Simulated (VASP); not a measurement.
Runs of VASP 6.6.1 on HfB2. The structure is that of space group P6/mmm (No. 191), or close to it. The cells are those of the table. 

```csv
cell,gap on the mesh (eV),pressure (GPa)
"a = 3.140, b = 3.140, c = 3.480 Å, angles 90.0, 90.0, 120.0°, 3 atoms",none,-4.5
"a = 3.140, b = 3.140, c = 3.532 Å, angles 90.0, 90.0, 120.0°, 3 atoms",none,-7.7
"a = 3.140, b = 3.140, c = 3.584 Å, angles 90.0, 90.0, 120.0°, 3 atoms",none,(a)
"a = 3.140, b = 3.140, c = 3.376 Å, angles 90.0, 90.0, 120.0°, 3 atoms",none,3.1
```

Alike in all rows: task single point; level PBEsol; potentials or basis VASP PAW PBE potentials, release 64 (Hf_pv, B); no spin polarisation; k mesh 13 × 13 × 10; cutoff (eV) 500; smearing gaussian 0.1 eV.

Question: Fill in the values left out.

Answer: (a) -10.7.

Caveats: the PAW data sets were made with another functional, which shifts forces and pressure a little; spin-orbit coupling is left out, which moves the levels of the heavy elements; the cell stands under tension (at least some runs); the stress differs along the axes, from -12 to -6 GPa (at least some runs); the stress differs along the axes, from -18 to -7 GPa (at least some runs); the stress differs along the axes, from -0 to 9 GPa (at least some runs).

A k mesh can miss the band edges, and the runs leave out spin-orbit coupling on Hf.

A gap of «none» marks levels without a gap at the run's occupations.

Timing: 4 timed runs behind this (PBEsol single point; inputs of 3 atoms) needed 33 to 40 s of wall time each, on one MPI rank of Intel Xeon (Emerald Rapids) or Intel Xeon 8481C. Launch command: `mpirun -np 1 vasp_std > vasp.out`. The hosts were shared, so the times are rough.
